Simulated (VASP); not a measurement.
# BAs (R3m) in VASP: a series of runs

Runs on BAs. Level: PBE. Tasks: single point.

Everything below comes from runs of VASP 6.6.1. Logs are shortened: lines on timing, memory, paths and dates and some standing lists are left out, and cuts for length are marked.

### Step 1. The cell of the first run

Symmetry: R3m, No. 160, trigonal system. Conventional cell: a = 3.349 Å, b = 3.349 Å, c = 8.303 Å, α = 90.00°, β = 90.00°, γ = 120.00°. Within 2.7 Å of B (site symmetry 3m) lie 4 As at 2.06 to 2.07 Å. Within 2.7 Å of As (site symmetry 3m) lie 4 B at 2.06 to 2.07 Å.

### Step 2. Single point, PBE (epitaxial 111 strain -1.0%)

INCAR reads:

```
PREC = Accurate
ENCUT = 520
EDIFF = 1E-6
ISMEAR = 0
SIGMA = 0.01
LREAL = F
LASPH = T
NELM = 100
ALGO = Normal
ISIF = 2
LWAVE = F
LCHARG = F
GGA = PE
NBANDS = 11
```

KPOINTS reads:

```
Automatic mesh
0
Gamma
  6 6 6
```

POSCAR reads:

```
BAs
1.0
    0.0193752667      2.3873241948      2.3873241948
    2.3873241948      0.0193752667      2.3873241948
    2.3873241948      2.3873241948      0.0193752667
B As
1 1
Direct
    0.0003425248      0.0003425248      0.0003425248
    0.2496574752      0.2496574752      0.2496574752
```

Potentials or basis: VASP PAW PBE potentials, release 64 (B, As).

Started as:

```bash
> cat potpaw_PBE.64/B/POTCAR potpaw_PBE.64/As/POTCAR > POTCAR
> mpirun -np 1 vasp_std > vasp.out
```

OUTCAR:

```text
PREC = Accurate
   ENCUT = 520
   EDIFF = 1E-6
   ISMEAR = 0
   LREAL = F
   LASPH = T
   NELM = 100
   ISIF = 2
   GGA = PE

 ion  position               nearest neighbor table
   1  0.000  0.000  0.000-   2 2.06   2 2.06   2 2.06   2 2.07
   2  0.250  0.250  0.250-   1 2.06   1 2.06   1 2.06   1 2.07

  LATTYP: Found a trigonal (rhomboedric) cell.
 ALAT       =     3.3762418490
 COS(alpha) =     0.5080991589

  Lattice vectors:

 A1 = (   0.0193752667,   2.3873241948,   2.3873241948)
 A2 = (   2.3873241948,   0.0193752667,   2.3873241948)
 A3 = (   2.3873241948,   2.3873241948,   0.0193752667)

Analysis of symmetry for initial positions (statically):
=====================================================================
 Subroutine PRICEL returns:
 Original cell was already a primitive cell.

 Routine SETGRP: Setting up the symmetry group for a
 trigonal (rhombohedral) supercell.

 Subroutine GETGRP returns: Found  6 space group operations
 (whereof  6 operations were pure point group operations)
 out of a pool of 12 trial point group operations.

The static configuration has the point symmetry C_3v.

Analysis of symmetry for dynamics (positions and initial velocities):
=====================================================================
 Subroutine PRICEL returns:
 Original cell was already a primitive cell.

 Routine SETGRP: Setting up the symmetry group for a
 trigonal (rhombohedral) supercell.

 Subroutine GETGRP returns: Found  6 space group operations
 (whereof  6 operations were pure point group operations)
 out of a pool of 12 trial point group operations.

The dynamic configuration has the point symmetry C_3v.

 Subroutine INISYM returns: Found  6 space group operations
 (whereof  6 operations are pure point group operations),
 and found     1 'primitive' translations

----------------------------------------------------------------------------------------

                                     Primitive cell

  volume of cell :      26.8810

  direct lattice vectors                    reciprocal lattice vectors
     0.019375267  2.387324195  2.387324195    -0.212006588  0.210299817  0.210299817
     2.387324195  0.019375267  2.387324195     0.210299817 -0.212006588  0.210299817
     2.387324195  2.387324195  0.019375267     0.210299817  0.210299817 -0.212006588

  length of vectors
     3.376241849  3.376241849  3.376241849     0.365238032  0.365238032  0.365238032

  position of ions in fractional coordinates (direct lattice)
     0.000342525  0.000342525  0.000342525
     0.249657475  0.249657475  0.249657475

  ion indices of the primitive-cell ions
   primitive index   ion index
                 1           1
                 2           2

----------------------------------------------------------------------------------------

 KPOINTS: Automatic mesh

Automatic generation of k-mesh.
 Grid dimensions read from file:
 generate k-points for:    6    6    6

 Generating k-lattice:

  Cartesian coordinates                     Fractional coordinates (reciprocal lattice)
    -0.035334431  0.035049970  0.035049970     0.166666667  0.000000000  0.000000000
     0.035049970 -0.035334431  0.035049970     0.000000000  0.166666667  0.000000000
     0.035049970  0.035049970 -0.035334431     0.000000000  0.000000000  0.166666667

  Length of vectors
     0.060873005  0.060873005  0.060873005

  Shift w.r.t. Gamma in fractional coordinates (k-lattice)
     0.000000000  0.000000000  0.000000000

 Subroutine IBZKPT returns following result:
 ===========================================

 Found     32 irreducible k-points:

 Following reciprocal coordinates:
            Coordinates               Weight
  0.000000  0.000000  0.000000      1.000000
  0.166667 -0.000000 -0.000000      6.000000
  0.333333  0.000000  0.000000      6.000000
  0.500000 -0.000000 -0.000000      3.000000
  0.166667  0.166667 -0.000000      6.000000
  0.333333  0.166667 -0.000000     12.000000
[... 16 lines left out ...]
  0.500000  0.500000  0.166667      6.000000
 -0.333333  0.500000  0.166667     12.000000
 [... further k-points ...]
   k-points           NKPTS =     32   k-points in BZ     NKDIM =     32   number of bands    NBANDS=     11
   number of dos      NEDOS =    301   number of ions     NIONS =      2
   total plane-waves  NPLWV =  21952
   dimension x,y,z NGX =    28 NGY =   28 NGZ =   28
   dimension x,y,z NGXF=    56 NGYF=   56 NGZF=   56
   ions per type =               1   1
   NGX,Y,Z   is equivalent  to a cutoff of  13.79, 13.79, 13.79 a.u.
   NGXF,Y,Z  is equivalent  to a cutoff of  27.57, 27.57, 27.57 a.u.
 SYSTEM =  unknown system
   PREC   = accura    normal or accurate (medium, high low for compatibility)
   ISTART =      0    job   : 0-new  1-cont  2-samecut
   ICHARG =      2    charge: 1-file 2-atom 10-const
   ISPIN  =      1    spin polarized calculation?
   LNONCOLLINEAR =      F non collinear calculations
   LSORBIT =      F    spin-orbit coupling
   LASPH  =      T    aspherical Exc in radial PAW
   ENCUT  =  520.0 eV  38.22 Ry    6.18 a.u.   6.28  6.28  6.28*2*pi/ulx,y,z
   NELM   =    100;   NELMIN=  2; NELMDL= -5     # of ELM steps
   EDIFF  = 0.1E-05   stopping-criterion for ELM
   LREAL  =      F    real-space projection
   EDIFFG = 0.1E-04   stopping-criterion for IOM
   NSW    =      0    number of steps for IOM
   IBRION =     -1    ionic relax: 0-MD 1-quasi-New 2-CG
   NFREE  =      0    steps in history (QN), initial steepest desc. (CG)
   ISIF   =      2    stress and relaxation
   ISYM   =      2    0-nonsym 1-usesym 2-fastsym
   POTIM  = 0.5000    time-step for ionic-motion
   TEBEG  =    0.0;   TEEND  =   0.0 temperature during run
   PSTRESS=    0.0 pullay stress
   NELECT =       8.0000    total number of electrons
   NUPDOWN=      -1.0000    fix difference up-down
   EMIN   =  10.00;   EMAX   =-10.00  energy-range for DOS
   EFERMI =   0.00;   METHOD = LEGACY
   ISMEAR =     0;   SIGMA  =   0.01  broadening in eV -4-tet -1-fermi 0-gaus
   EFERMI_NEDOS =   21; number of points for ismear=-14 and -15
   IALGO  =     38    algorithm
   IMIX   =      4    mixing-type and parameters
     AMIX     =   0.40;   BMIX     =  1.00
     AMIX_MAG =   1.60;   BMIX_MAG =  1.00
  volume/ion in A,a.u.               =      13.44        90.70
  Fermi-wavevector in a.u.,A,eV,Ry     =   1.093008  2.065485 16.254415  1.194666
  Thomas-Fermi vector in A             =   2.229285
   LORBIT       =      0    0 simple, 1 ext, 2 COOP (PROOUT), +10 PAW based schemes
   GGA     = PE    functional components
   LHFCALC =     F    Hartree Fock is set to
   AEXX    =    0.0000 exact exchange contribution
   IVDW    =     0    specifies the selected vdW correction
   LEPSILON=     F    determine dielectric tensor
   LRPA    =     F    only Hartree local field effects (RPA)
 non-spin polarized calculation
 Gauss-broadening in eV      SIGMA  =   0.01
  energy-cutoff  :      520.00
  volume of cell :       26.88
 maximum number of plane-waves:       737
 NGX is ok and might be reduce to    28
   NGX = 13   NGY = 13   NGZ = 13

 number of electron       8.0000000 magnetization

 Free energy of the ion-electron system (eV)
  ---------------------------------------------------
  ext. energy  EPLUGINS =         0.00000000
  ---------------------------------------------------
  free energy    TOTEN  =       -11.37457736 eV

  energy without entropy =      -11.37457736  energy(sigma->0) =      -11.37457736

 E-fermi :   6.4148     XC(G=0): -10.6407

 val. band max:        6.3179316813   @ k =   0.0000   0.0000   0.0000
 cond. band min:       7.5435495863   @ k =   0.3333   0.3333  -0.0000
 fundamental gap:      1.2256179050
 Fermi energy:         6.4148410654

 k-point     1 :       0.0000    0.0000    0.0000
  band No.  band energies     occupation
      1      -9.2446      2.00000
      2       6.2182      2.00000
      3       6.3179      2.00000
      4       6.3179      2.00000
      5       9.4298      0.00000
      6       9.6410      0.00000
      7       9.6410      0.00000
      8      11.1673      0.00000
      9      15.9375      0.00000
     10      19.2882      0.00000
     11      19.2882      0.00000

 k-point     2 :       0.1667   -0.0000   -0.0000
  band No.  band energies     occupation
      1      -8.7826      2.00000
      2       3.3395      2.00000
      3       5.5350      2.00000
      4       5.6109      2.00000
      5       9.6021      0.00000
      6      10.3910      0.00000
      7      10.5400      0.00000
      8      13.0872      0.00000
      9      17.3618      0.00000
     10      17.5464      0.00000
     11      17.6465      0.00000

 k-point     3 :       0.3333    0.0000    0.0000
  band No.  band energies     occupation
      1      -7.4866      2.00000
      2      -0.5028      2.00000
      3       4.6975      2.00000
      4       4.7472      2.00000
      5       9.1709      0.00000
      6      11.0681      0.00000
      7      11.1741      0.00000
      8      15.0188      0.00000
      9      17.8221      0.00000
     10      18.2693      0.00000
     11      18.4800      0.00000

 k-point     4 :       0.5000   -0.0000   -0.0000
  band No.  band energies     occupation
      1      -6.2921      2.00000
      2      -2.6044      2.00000
      3       4.3932      2.00000
      4       4.4307      2.00000
      5       9.0001      0.00000
      6      11.0095      0.00000
      7      11.1055      0.00000
      8      15.1518      0.00000
      9      19.0995      0.00000
     10      20.8228      0.00000
     11      21.1412      0.00000
[... 239 lines left out ...]
 k-point    22 :      -0.1667    0.3333    0.1667
  band No.  band energies     occupation
      1      -6.3785      2.00000
      2      -0.5335      2.00000
      3       1.3495      2.00000
      4       3.0098      2.00000
      5      10.0467      0.00000
      6      11.4712      0.00000
      7      12.1231      0.00000
      8      15.3985      0.00000
      9      17.8464      0.00000
     10      20.1470      0.00000
     11      22.5771      0.00000

 k-point    23 :       0.5000    0.5000    0.1667
  band No.  band energies     occupation
      1      -5.5990      2.00000
      2      -1.4576      2.00000
      3       1.1586      2.00000
      4       2.6354      2.00000
      5       8.1835      0.00000
      6      10.0980      0.00000
      7      15.9251      0.00000
      8      15.9579      0.00000
      9      18.5856      0.00000
     10      21.8832      0.00000
     11      22.7404      0.00000

 k-point    24 :      -0.3333    0.5000    0.1667
  band No.  band energies     occupation
      1      -4.8583      2.00000
      2      -1.9916      2.00000
      3       1.0478      2.00000
      4       1.2525      2.00000
      5      10.0184      0.00000
      6      10.3385      0.00000
      7      14.9604      0.00000
      8      15.3167      0.00000
      9      18.7017      0.00000
     10      22.0950      0.00000
     11      22.2276      0.00000

 [... further k-points ...]
[... 5 lines left out ...]
  --------------------------------------------------------------------------------------
  -------------------------------------------------------------------------------------
  Total        0.9300059      0.9300059      0.9300059     -0.2145384     -0.2145384     -0.2145384
  in kB       55.4308359     55.4308359     55.4308359    -12.7870624    -12.7870624    -12.7870624
  external PRESSURE =      55.4308359 kB  Pullay stress =       0.0000000 kB

 VOLUME and BASIS-vectors are now :
 -----------------------------------------------------------------------------
  energy-cutoff  :      520.00
  volume of cell :       26.88
      direct lattice vectors                 reciprocal lattice vectors
     0.019375267  2.387324195  2.387324195    -0.212006588  0.210299817  0.210299817
     2.387324195  0.019375267  2.387324195     0.210299817 -0.212006588  0.210299817
     2.387324195  2.387324195  0.019375267     0.210299817  0.210299817 -0.212006588

 POSITION                                       TOTAL-FORCE (eV/Angst)
 -----------------------------------------------------------------------------------
      0.00164      0.00164      0.00164         0.007266      0.007266      0.007266
      1.19686      1.19686      1.19686        -0.007266     -0.007266     -0.007266
 -----------------------------------------------------------------------------------
    total drift:                               -0.000073     -0.000073     -0.000073

  FREE ENERGIE OF THE ION-ELECTRON SYSTEM (eV)
  ---------------------------------------------------
  free  energy   TOTEN  =       -11.3745773616 eV

  energy  without entropy=      -11.3745773616  energy(sigma->0) =      -11.37457736
```

It took 11 s on 1 thread of Intel Xeon 8259CL, shared host; peak memory 0.16 GiB.

Results:

```
Free energy            : -11.3746 eV
Pressure               : 5.5 GPa
Largest force          : 0.013 eV/Å
Band gap on the k mesh : 1.23 eV, indirect (least direct gap 3.11 eV)
```

Forces on the atoms (eV/Å):
```
B    0.007  0.007  0.007
As  -0.007 -0.007 -0.007
```

Caveat: the cell differs from its parent crystal (epitaxial 111 strain -1.0%).

(Part 1 of 2 ends here.)
